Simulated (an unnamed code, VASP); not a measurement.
# SnTe: VASP beside the unnamed code

```
CELL_PARAMETERS angstrom
0.00000 3.23278 3.23278
3.23278 0.00000 3.23278
3.23278 3.23278 0.00000
ATOMIC_POSITIONS crystal
Sn 0.00861 0.99139 0.99139
Te 0.49199 0.50801 0.50801
```

Change from the starting cell: mode 1 frozen in at -0.055 Å, equal normal strain along x, y and z +0.0083.

Alike in both runs: task single point; functional PBE; k mesh 10 × 10 × 10; occupations gaussian, width 0.03 eV; no spin polarisation.

|  | VASP | unnamed code |
| --- | --- | --- |
| version | VASP 6.6.1 | unnamed code |
| potentials or method | VASP PAW PBE potentials, release 64 (Sn_d, Te) | scalar-relativistic, plane waves, PAW |
| plane-wave cutoff (eV) | 520 | 420 |
| valence electrons in the cell | 20 | 30 |

```csv
,VASP,unnamed code,unnamed code less VASP
gap on the k mesh at the Fermi level (eV),0.29,0.29,-0.003
least direct gap on the mesh (eV),0.29,0.29,-0.003
pressure (GPa),-0.9,-0.9,+0.02
"traceless stress, the component that is largest in VASP (GPa)",0.17,0.17,-0.003
rms of the force components (eV/Å),0.015,0.017,+0.0017
```

Atom by atom the forces differ by 0.002 eV/Å (rms over components). VASP's potentials hold 20 valence electrons a cell and the unnamed code's 30, so a difference there can come from the potentials and not from the codes.

Neither program's run includes spin-orbit coupling.

How long it took:

- unnamed code: 19 s of wall time on 1 thread of an Arm Neoverse V1, started by `dft run input.yaml --threads 1 --pin off --max-ram 2048MiB --backend cpu --events-out ev --progress --plain --runs-dir out`.

Each time is that of a single run on a host shared with other jobs, which can slow it. A time includes anything else that the run computed. The unnamed code was a development build. These times show the scale of the cost.
